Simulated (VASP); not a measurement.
A run of VASP 6.6.1 is set up as follows.

Contents of INCAR:

```
SYSTEM = Se
  ALGO = Normal
  EDIFF = 1E-6
  ENCUT = 500
  GGA = PE
  GGA_COMPAT = .FALSE.
  ISIF = 2
  ISMEAR = 0
  LASPH = .TRUE.
  LCHARG = .TRUE.
  LELF = .TRUE.
  LREAL = .FALSE.
  LVHAR = .TRUE.
  LWAVE = .FALSE.
  NBANDS = 16
  NELM = 120
  PREC = Accurate
  SIGMA = 0.01
```

Contents of KPOINTS:

```
k-points
0
G
  6 6 4
  0 0 0
```

File POSCAR:

```
Se
1.0
    4.0677799682      0.0000000000      0.0000000000
   -2.0338899841      3.5228007895      0.0000000000
    0.0000000000      0.0000000000      5.1288531073
Se
3
Direct
    0.2472760461      0.0000000000      0.3333333333
    0.0000000000      0.2472760461      0.6666666667
    0.7527239539      0.7527239539      0.0000000000
```

Potentials or basis: VASP PAW PBE potentials, release 64 (Se).

The run is started by

```console
$ cat potpaw_PBE.64/Se/POTCAR > POTCAR
$ mpirun -np 1 vasp_std > vasp.out
```

**Question.** What does it give for the pressure?

**Answer.** 2.6 GPa.

**Question.** Predict the band gap on the k mesh.

**Answer.** 0.53 eV.

**Question.** What does it give for the largest force?

**Answer.** 0.012 eV/Å.

Forces on the atoms (eV/Å):
```
Se   0.012  0.000  0.000
Se  -0.006  0.010  0.000
Se  -0.006 -0.010  0.000
```

A k mesh can miss the band edges.

The PBE single point behind this (3 atoms in its input) took 46 s on one MPI rank of Intel Xeon 8259CL. The host was shared, so the time is rough.
